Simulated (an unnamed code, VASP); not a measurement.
One calculation of Ir, two programs

```xyz
1
Lattice="0.0000 1.9581 1.9197 1.9197 0.0000 1.9197 1.9197 1.9581 0.0000" Properties=species:S:1:pos:R:3 pbc="T T T"
Ir    0.0000    0.0000    0.0000
```

Change from the starting cell: strain +0.0200 x Voigt [0, 1, 0, 0, 0, 0], atoms carried along.

Alike in both runs: task single point; functional r2SCAN; k mesh 22 × 22 × 22; occupations gaussian, width 0.15 eV; no spin polarisation.

```csv
,VASP,unnamed code
version,VASP 6.6.1,unnamed code
potentials or method,"VASP PAW PBE potentials, release 64 (Ir_sv_GW)","scalar-relativistic, plane waves, PAW"
plane-wave cutoff (eV),620,500
valence electrons in the cell,17,17
```

```csv
,VASP,unnamed code,unnamed code less VASP
gap on the k mesh at the Fermi level (eV),none,none,-
pressure (GPa),-6.5,-5.6,+0.91
"traceless stress, the component that is largest in VASP (GPa)",-4.78,-4.78,0.000
```

VASP's potentials were made for PBE, not for r2SCAN. A gap of «none» marks a metal or a gap that the smearing closes.

Neither program's run includes spin-orbit coupling.

Run times:

|  | VASP | unnamed code |
| --- | --- | --- |
| wall time | not given | 28 s |
| run on | 1 core | 1 thread |
| processor | Intel Xeon 6975P-C (Granite Rapids) | Intel Xeon Platinum 8259CL (Skylake/Cascade Lake) |
| launch command | `mpirun -np 1 vasp_std > vasp.out` | `dft run input.yaml --threads 1 --pin off --max-ram 2560MiB --backend cpu --events-out ev --progress --plain --runs-dir out` |

Each time is that of a single run on a host shared with other jobs, which can slow it. A run may also have computed things that aren't shown. The unnamed code was a development build.
